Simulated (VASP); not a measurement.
# AgCl (P2_1/m) in VASP: notebook

Runs on AgCl. Level: r2SCAN+rVV10. Tasks: single point.

Program: VASP 6.6.1. These are calculated values, not measurements. Logs are shortened: lines on timing, memory, paths and dates and some standing lists are left out, and cuts for length are marked.

## 1. The cell of the first run

It takes space group P2_1/m (No. 11, monoclinic). The conventional cell has a = 3.887 Å, b = 3.890 Å, c = 5.498 Å, α = 90.00°, β = 90.39°, γ = 90.00°. Ag (site symmetry m) has 6 Cl at 2.75 Å within 3.6 Å. Cl (site symmetry m) has 6 Ag at 2.75 Å within 3.6 Å.

## 2. Single point, r2SCAN+rVV10

Contents of POSCAR:

```
AgCl
1.0
    3.8828473035      0.0000000000      0.1796583510
    0.0000000000      3.8897916939      0.0000000000
   -0.2914318763      0.0000000000      5.4903077576
Ag Cl
2 2
Direct
    0.2489236091      0.2500000000      0.2499306711
    0.7510763909      0.7500000000      0.7500693289
    0.7491454918      0.7500000000      0.2500464312
    0.2508545082      0.2500000000      0.7499535688
```

Contents of INCAR.step1:

```
SYSTEM = AgCl
ALGO = Normal ; EDIFF = 1E-4
ENCUT = 520 ; GGA = PE
ISMEAR = -1 ; LASPH = .True.
LCHARG = .False. ; LREAL = .False.
LWAVE = .True. ; NBANDS = 26
NELM = 100 ; PREC = Accurate
SIGMA = 0.03
```

Contents of INCAR.step2:

```
SYSTEM = AgCl
ALGO = Normal ; BPARAM = 11.95
CPARAM = 0.0093 ; EDIFF = 1E-7
ENCUT = 520 ; ISIF = 2
ISMEAR = -1 ; ISTART = 1
IVDW_NL = 2 ; LASPH = .True.
LCHARG = .False. ; LMIXTAU = .True.
LREAL = .False. ; LUSE_VDW = .True.
LWAVE = .False. ; METAGGA = R2SCAN
NBANDS = 26 ; NELM = 100
PREC = Accurate ; SIGMA = 0.03
```

Contents of KPOINTS:

```
k-points
0
Gamma
  6 6 4
  0 0 0
```

Potentials or basis: VASP PAW PBE potentials, release 64 (Ag, Cl).

The run is started by

```console
$ cat potpaw_PBE.64/Ag/POTCAR potpaw_PBE.64/Cl/POTCAR > POTCAR
$ cp INCAR.step1 INCAR
$ mpirun -np 1 vasp_std > vasp.out
$ cp INCAR.step2 INCAR
$ mpirun -np 1 vasp_std > vasp.out
```

OUTCAR:

```text
SYSTEM = AgCl
   BPARAM = 11.95
   EDIFF = 1E-7
   ENCUT = 520
   ISIF = 2
   ISMEAR = -1
   ISTART = 1
   IVDW_NL = 2
   LASPH = .True.
   LREAL = .False.
   METAGGA = R2SCAN
   NELM = 100
   PREC = Accurate

 ion  position               nearest neighbor table
   1  0.249  0.250  0.250-   3 2.75   3 2.75   4 2.75   4 2.75   3 2.75   3 2.75
   2  0.751  0.750  0.750-   4 2.75   4 2.75   3 2.75   3 2.75   4 2.75   4 2.75
   3  0.749  0.750  0.250-   1 2.75   1 2.75   2 2.75   2 2.75   1 2.75   1 2.75
   4  0.251  0.250  0.750-   2 2.75   2 2.75   1 2.75   1 2.75   2 2.75   2 2.75

  LATTYP: Found a simple monoclinic cell.
 ALAT       =     3.8870014543
 B/A-ratio  =     1.0007178386
 C/A-ratio  =     1.4144674634
 COS(beta)  =    -0.0067945658

  Lattice vectors:

 A1 = (   3.8828473035,   0.0000000000,   0.1796583510)
 A2 = (   0.0000000000,   3.8897916939,   0.0000000000)
 A3 = (  -0.2914318763,   0.0000000000,   5.4903077576)

Analysis of symmetry for initial positions (statically):
=====================================================================
 Subroutine PRICEL returns:
 Original cell was already a primitive cell.

 Routine SETGRP: Setting up the symmetry group for a
 simple monoclinic supercell.

 Subroutine GETGRP returns: Found  4 space group operations
 (whereof  2 operations were pure point group operations)
 out of a pool of  4 trial point group operations.

The static configuration has the point symmetry S_2 .
 The point group associated with its full space group is C_2h.

Analysis of symmetry for dynamics (positions and initial velocities):
=====================================================================
 Subroutine PRICEL returns:
 Original cell was already a primitive cell.

 Routine SETGRP: Setting up the symmetry group for a
 simple monoclinic supercell.

 Subroutine GETGRP returns: Found  4 space group operations
 (whereof  2 operations were pure point group operations)
 out of a pool of  4 trial point group operations.

The dynamic configuration has the point symmetry S_2 .
 The point group associated with its full space group is C_2h.

 Subroutine INISYM returns: Found  4 space group operations
 (whereof  2 operations are pure point group operations),
 and found     1 'primitive' translations

----------------------------------------------------------------------------------------

                                     Primitive cell

  volume of cell :      83.1263

  direct lattice vectors                    reciprocal lattice vectors
     3.882847304  0.000000000  0.179658351     0.256911974  0.000000000  0.013637184
     0.000000000  3.889791694  0.000000000     0.000000000  0.257083175  0.000000000
    -0.291431876  0.000000000  5.490307758    -0.008406884  0.000000000  0.181692905

  length of vectors
     3.887001454  3.889791694  5.498037087     0.257273658  0.257083175  0.181887293

  position of ions in fractional coordinates (direct lattice)
     0.248923609  0.250000000  0.249930671
     0.751076391  0.750000000  0.750069329
     0.749145492  0.750000000  0.250046431
     0.250854508  0.250000000  0.749953569

  ion indices of the primitive-cell ions
   primitive index   ion index
                 1           1
                 2           2
                 3           3
                 4           4

----------------------------------------------------------------------------------------

 KPOINTS: k-points

Automatic generation of k-mesh.
 Grid dimensions read from file:
 generate k-points for:    6    6    4

 Generating k-lattice:

  Cartesian coordinates                     Fractional coordinates (reciprocal lattice)
     0.042818662  0.000000000  0.002272864     0.166666667  0.000000000 -0.000000000
     0.000000000  0.042847196  0.000000000     0.000000000  0.166666667  0.000000000
    -0.002101721  0.000000000  0.045423226     0.000000000  0.000000000  0.250000000

  Length of vectors
     0.042878943  0.042847196  0.045471823

  Shift w.r.t. Gamma in fractional coordinates (k-lattice)
     0.000000000  0.000000000  0.000000000

 Subroutine IBZKPT returns following result:
 ===========================================

 Found     56 irreducible k-points:

 Following reciprocal coordinates:
            Coordinates               Weight
  0.000000  0.000000  0.000000      1.000000
  0.166667  0.000000  0.000000      2.000000
  0.333333  0.000000 -0.000000      2.000000
  0.500000  0.000000 -0.000000      1.000000
  0.000000  0.166667  0.000000      2.000000
  0.166667  0.166667  0.000000      4.000000
[... 16 lines left out ...]
  0.000000  0.166667  0.250000      4.000000
  0.166667  0.166667  0.250000      4.000000
 [... further k-points ...]
   k-points           NKPTS =     56   k-points in BZ     NKDIM =     56   number of bands    NBANDS=     26
   number of dos      NEDOS =    301   number of ions     NIONS =      4
   total plane-waves  NPLWV =  37800
   dimension x,y,z NGX =    30 NGY =   30 NGZ =   42
   dimension x,y,z NGXF=    60 NGYF=   60 NGZF=   84
   ions per type =               2   2
   NGX,Y,Z   is equivalent  to a cutoff of  12.83, 12.82, 12.70 a.u.
   NGXF,Y,Z  is equivalent  to a cutoff of  25.66, 25.64, 25.40 a.u.
 SYSTEM =  AgCl
   PREC   = accura    normal or accurate (medium, high low for compatibility)
   ISTART =      1    job   : 0-new  1-cont  2-samecut
   ICHARG =      0    charge: 1-file 2-atom 10-const
   ISPIN  =      1    spin polarized calculation?
   LNONCOLLINEAR =      F non collinear calculations
   LSORBIT =      F    spin-orbit coupling
   LASPH  =      T    aspherical Exc in radial PAW
   ENCUT  =  520.0 eV  38.22 Ry    6.18 a.u.   7.23  7.23 10.22*2*pi/ulx,y,z
   NELM   =    100;   NELMIN=  2; NELMDL=  0     # of ELM steps
   EDIFF  = 0.1E-06   stopping-criterion for ELM
   LREAL  =      F    real-space projection
   EDIFFG = 0.1E-05   stopping-criterion for IOM
   NSW    =      0    number of steps for IOM
   IBRION =     -1    ionic relax: 0-MD 1-quasi-New 2-CG
   NFREE  =      0    steps in history (QN), initial steepest desc. (CG)
   ISIF   =      2    stress and relaxation
   ISYM   =      2    0-nonsym 1-usesym 2-fastsym
   POTIM  = 0.5000    time-step for ionic-motion
   TEBEG  =    0.0;   TEEND  =   0.0 temperature during run
   PSTRESS=    0.0 pullay stress
   NELECT =      36.0000    total number of electrons
   NUPDOWN=      -1.0000    fix difference up-down
   EMIN   =  10.00;   EMAX   =-10.00  energy-range for DOS
   EFERMI =   0.00;   METHOD = LEGACY
   ISMEAR =    -1;   SIGMA  =   0.03  broadening in eV -4-tet -1-fermi 0-gaus
   EFERMI_NEDOS =   21; number of points for ismear=-14 and -15
   IALGO  =     38    algorithm
   IMIX   =      4    mixing-type and parameters
     AMIX     =   0.40;   BMIX     =  1.00
     AMIX_MAG =   1.60;   BMIX_MAG =  1.00
  volume/ion in A,a.u.               =      20.78       140.24
  Fermi-wavevector in a.u.,A,eV,Ry     =   1.238595  2.340606 20.872948  1.534118
  Thomas-Fermi vector in A             =   2.373114
   LORBIT       =      0    0 simple, 1 ext, 2 COOP (PROOUT), +10 PAW based schemes
   METAGGA = R2SCAN    functional components
   LHFCALC =     F    Hartree Fock is set to
   AEXX    =    0.0000 exact exchange contribution
   IVDW_NL    =     2    kernel type
   BPARAM     =11.9500
   IVDW    =     0    specifies the selected vdW correction
   LEPSILON=     F    determine dielectric tensor
   LRPA    =     F    only Hartree local field effects (RPA)
 non-spin polarized calculation
  energy-cutoff  :      520.00
  volume of cell :       83.13
 maximum number of plane-waves:      2255
 NGX is ok and might be reduce to    30

 number of electron      36.0000012 magnetization

 Free energy of the ion-electron system (eV)
  ---------------------------------------------------
  ext. energy  EPLUGINS =         0.00000000
  ---------------------------------------------------
  free energy    TOTEN  =       -56.18833760 eV

  energy without entropy =      -56.18833760  energy(sigma->0) =      -56.18833760

 E-fermi :   4.5929     XC(G=0): -10.7130

 val. band max:        3.8757825009   @ k =   0.5000   0.0000   0.5000
 cond. band min:       5.2335295280   @ k =   0.0000   0.0000   0.0000
 fundamental gap:      1.3577470270
 Fermi energy:         4.5928964276

 k-point     1 :       0.0000    0.0000    0.0000
  band No.  band energies     occupation
      1     -12.1380      2.00000
      2     -11.6496      2.00000
      3      -0.8056      2.00000
      4       0.5260      2.00000
      5       0.5310      2.00000
      6       0.9731      2.00000
[... 18 lines left out ...]
     25      15.1967      0.00000
     26      16.3099      0.00000

 k-point     2 :       0.1667    0.0000    0.0000
  band No.  band energies     occupation
      1     -12.0625      2.00000
      2     -11.6331      2.00000
      3      -0.7322      2.00000
      4      -0.1963      2.00000
      5       0.0651      2.00000
      6       0.2880      2.00000
[... 18 lines left out ...]
     25      15.2494      0.00000
     26      15.2689      0.00000

 k-point     3 :       0.3333    0.0000   -0.0000
  band No.  band energies     occupation
      1     -11.8810      2.00000
      2     -11.6251      2.00000
      3      -1.0064      2.00000
      4      -0.7478      2.00000
      5      -0.5148      2.00000
      6      -0.3963      2.00000
[... 18 lines left out ...]
     25      13.6152      0.00000
     26      13.6822      0.00000

 k-point     4 :       0.5000    0.0000   -0.0000
  band No.  band energies     occupation
      1     -11.7058      2.00000
      2     -11.7025      2.00000
      3      -1.2402      2.00000
      4      -1.2394      2.00000
      5      -0.5164      2.00000
      6      -0.5120      2.00000
[... 18 lines left out ...]
     25      12.9214      0.00000
     26      12.9409      0.00000

 k-point     5 :       0.0000    0.1667    0.0000
  band No.  band energies     occupation
      1     -12.0627      2.00000
      2     -11.6333      2.00000
      3      -0.7323      2.00000
      4      -0.1989      2.00000
      5       0.0693      2.00000
      6       0.2869      2.00000
[... 18 lines left out ...]
     25      15.2589      0.00000
     26      15.2784      0.00000

 k-point     6 :       0.1667    0.1667    0.0000
  band No.  band energies     occupation
      1     -11.9977      2.00000
      2     -11.6215      2.00000
      3      -0.6503      2.00000
      4      -0.4294      2.00000
      5      -0.3998      2.00000
      6      -0.1341      2.00000
[... 427 lines left out ...]
 k-point    21 :      -0.3333    0.0000    0.2500
  band No.  band energies     occupation
      1     -11.8293      2.00000
      2     -11.6407      2.00000
      3      -1.2902      2.00000
      4      -1.0226      2.00000
      5      -0.5707      2.00000
      6      -0.4196      2.00000
[... 18 lines left out ...]
     25      13.0647      0.00000
     26      13.1244      0.00000

 k-point    22 :      -0.1667    0.0000    0.2500
  band No.  band energies     occupation
      1     -11.9878      2.00000
      2     -11.6784      2.00000
      3      -1.0250      2.00000
      4      -0.2131      2.00000
      5      -0.1412      2.00000
      6       0.0505      2.00000
[... 18 lines left out ...]
     25      14.2321      0.00000
     26      14.5624      0.00000

 k-point    23 :       0.0000    0.1667    0.2500
  band No.  band energies     occupation
      1     -11.9864      2.00000
      2     -11.6804      2.00000
      3      -1.0215      2.00000
      4      -0.2088      2.00000
      5      -0.1421      2.00000
      6       0.0575      2.00000
[... 18 lines left out ...]
     25      14.2438      0.00000
     26      14.5867      0.00000

 k-point    24 :       0.1667    0.1667    0.2500
  band No.  band energies     occupation
      1     -11.9266      2.00000
      2     -11.6614      2.00000
      3      -1.0211      2.00000
      4      -0.5660      2.00000
      5      -0.3614      2.00000
      6      -0.0940      2.00000
[... 18 lines left out ...]
     25      13.9448      0.00000
     26      14.0416      0.00000

 [... further k-points ...]
[... 5 lines left out ...]
  --------------------------------------------------------------------------------------
  -------------------------------------------------------------------------------------
  Total        0.0321685      0.0307157      0.0314839      0.0000000      0.0000000      0.0149010
  in kB        0.6200149      0.5920154      0.6068203      0.0000000      0.0000000      0.2872020
  external PRESSURE =       0.6062835 kB  Pullay stress =       0.0000000 kB

 VOLUME and BASIS-vectors are now :
 -----------------------------------------------------------------------------
  energy-cutoff  :      520.00
  volume of cell :       83.13
      direct lattice vectors                 reciprocal lattice vectors
     3.882847304  0.000000000  0.179658351     0.256911974  0.000000000  0.013637184
     0.000000000  3.889791694  0.000000000     0.000000000  0.257083175  0.000000000
    -0.291431876  0.000000000  5.490307758    -0.008406884  0.000000000  0.181692905

 POSITION                                       TOTAL-FORCE (eV/Angst)
 -----------------------------------------------------------------------------------
      0.89369      0.97245      1.41692         0.000755     -0.000000      0.000170
      2.69772      2.91734      4.25305        -0.000755      0.000000     -0.000170
      2.83595      2.91734      1.50742         0.000681      0.000000     -0.000205
      0.75547      0.97245      4.16254        -0.000681      0.000000      0.000205
 -----------------------------------------------------------------------------------
    total drift:                                0.000000     -0.000000      0.000000

  FREE ENERGIE OF THE ION-ELECTRON SYSTEM (eV)
  ---------------------------------------------------
  free  energy   TOTEN  =       -56.1883376023 eV

  energy  without entropy=      -56.1883376022  energy(sigma->0) =      -56.18833760
```

Wall time 12 min (1 thread of Intel Xeon 8259CL, shared host); peak memory 0.41 GiB.

Results:

```yaml
Free_energy: -56.1883 eV
Pressure: 0.1 GPa
Band_gap_on_the_k_mesh: 1.36 eV
```

Levels at points of the mesh, in eV from the valence-band top:
| k point | band 14 | band 15 | band 16 | band 17 | band 18 | band 19 | band 20 | band 21 | band 22 | band 23 |
| --- | --- | --- | --- | --- | --- | --- | --- | --- | --- | --- |
| (0.00, 0.00, 0.00) | -2.50 | -2.30 | -2.04 | -2.04 | -1.91 | 1.36 | 2.84 | 8.23 | 9.26 | 11.24 |
| (0.50, 0.00, 0.00) | -1.77 | -1.68 | -1.67 | -0.09 | -0.08 | 5.50 | 5.51 | 6.48 | 6.49 | 8.12 |
| (0.00, 0.50, 0.00) | -1.78 | -1.67 | -1.67 | -0.09 | -0.09 | 5.51 | 5.51 | 6.49 | 6.49 | 8.14 |
| (0.50, 0.50, 0.00) | -2.04 | -2.04 | -2.04 | -1.91 | -1.91 | 2.84 | 2.84 | 8.23 | 8.23 | 9.26 |
| (0.00, 0.00, 0.50) | -1.87 | -1.87 | -1.87 | -1.33 | -1.33 | 3.92 | 3.92 | 7.97 | 7.97 | 9.03 |
| (0.50, 0.00, 0.50) | -1.82 | -0.01 | -0.01 | -0.01 | 0.00 | 4.53 | 4.57 | 7.26 | 7.31 | 8.13 |
| (0.00, 0.50, 0.50) | -1.83 | -0.01 | -0.01 | 0.00 | 0.00 | 4.55 | 4.55 | 7.28 | 7.28 | 8.15 |
| (0.50, 0.50, 0.50) | -2.04 | -2.01 | -2.01 | -1.21 | -1.21 | 4.73 | 4.73 | 8.29 | 8.29 | 8.30 |

Caveat: the PAW data sets were made with another functional, which shifts forces and pressure a little.

## 3. Single point, r2SCAN+rVV10

POSCAR is that of step 2.

Contents of INCAR.step1:

```
SYSTEM = AgCl
PREC = Accurate
ENCUT = 520
ISMEAR = -1
SIGMA = 0.03
LREAL = .FALSE.
LASPH = .TRUE.
NELM = 100
NBANDS = 26
GGA = PE
ALGO = Normal
EDIFF = 1E-4
LWAVE = .TRUE.
LCHARG = .FALSE.
```

Contents of INCAR.step2:

```
SYSTEM = AgCl
PREC = Accurate
ENCUT = 520
EDIFF = 1E-7
ISMEAR = -1
SIGMA = 0.03
LREAL = .FALSE.
LASPH = .TRUE.
NELM = 100
ALGO = Normal
ISIF = 2
LWAVE = .FALSE.
LCHARG = .TRUE.
METAGGA = R2SCAN
LMIXTAU = .TRUE.
LUSE_VDW = .TRUE.
IVDW_NL = 2
BPARAM = 11.95
CPARAM = 0.0093
LELF = .TRUE.
LVHAR = .TRUE.
NBANDS = 26
ISTART = 1
```

Contents of KPOINTS:

```
regular mesh
0
G
  8 8 6
  0 0 0
```

Potentials or basis: VASP PAW PBE potentials, release 64 (Ag, Cl).

The run is started by

```console
$ cat potpaw_PBE.64/Ag/POTCAR potpaw_PBE.64/Cl/POTCAR > POTCAR
$ cp INCAR.step1 INCAR
$ mpirun -np 1 vasp_std > vasp.out
$ cp INCAR.step2 INCAR
$ mpirun -np 1 vasp_std > vasp.out
```

Wall time 28 min (1 thread of Intel Xeon 8259CL, shared host); peak memory 0.52 GiB.

The run converged. Its results:

* Free energy: -56.1886 eV
* Pressure: 0.1 GPa
* Band gap on the k mesh: 1.36 eV

Levels at points of the mesh, in eV from the valence-band top:
```
           k point  band 16  band 17  band 18  band 19  band 20  band 21
(0.00, 0.00, 0.00)    -2.04    -2.04    -1.91     1.36     2.84     8.23
(0.50, 0.00, 0.00)    -1.67    -0.09    -0.08     5.50     5.51     6.48
(0.00, 0.50, 0.00)    -1.67    -0.09    -0.09     5.51     5.51     6.49
(0.50, 0.50, 0.00)    -2.04    -1.91    -1.91     2.84     2.84     8.23
(0.00, 0.00, 0.50)    -1.87    -1.33    -1.33     3.92     3.92     7.97
(0.50, 0.00, 0.50)    -0.01    -0.01     0.00     4.53     4.57     7.26
(0.00, 0.50, 0.50)    -0.01     0.00     0.00     4.55     4.55     7.28
(0.50, 0.50, 0.50)    -2.01    -1.21    -1.21     4.73     4.73     8.29
```

Caveat: the PAW data sets were made with another functional, which shifts forces and pressure a little. A k mesh can miss the band edges.
